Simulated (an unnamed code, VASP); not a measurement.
**One calculation of ZnPt, two programs**

```
Zn Pt
1.0
     2.87352    0.00000    0.00000
     0.00000    2.87352    0.00000
     0.00000    0.00000    3.52166
Zn Pt
1 1
Cartesian
  1.4368 1.4368 1.7608
  0.0000 0.0000 0.0000
```

Change from the starting cell: volume scaled by 1.01, crystal datasets.

Alike in both runs: task electric field gradients; functional PBEsol; k mesh 11 × 11 × 9; occupations fermi-dirac, width 0.05 eV; no spin polarisation.

|  | VASP | unnamed code |
| --- | --- | --- |
| version | VASP 6.6.1 | unnamed code |
| potentials or method | VASP PAW PBE potentials, release 64 (Zn, Pt), cutoff 520 eV | all-electron PAW with datasets made for the crystal, scalar-relativistic |

|  | VASP | unnamed code | unnamed code less VASP |
| --- | --- | --- | --- |
| pressure (GPa) | -7.2 | -7.5 | -0.35 |
| traceless stress, the component that is largest in VASP (GPa) | 0.13 | 0.07 | -0.066 |
| size of Vzz on the site where it differs most (V/Å²) | 182.6 | 165.8 | -16.77 |

VASP's potentials were made for PBE, not for PBEsol. The unnamed code ran all-electron here, and VASP with PAW potentials.

Neither program's run includes spin-orbit coupling.

Time and hardware:

- unnamed code: 14 s of wall time on 1 thread of an Arm Neoverse V1, started by `dft run input.yaml --threads 1 --pin off --max-ram 3072MiB --backend cpu --events-out ev --progress --plain --runs-dir out`.

Each run was timed once on a host shared with other jobs, which can slow it. A run may also have computed things that aren't shown. The unnamed code was a development build.
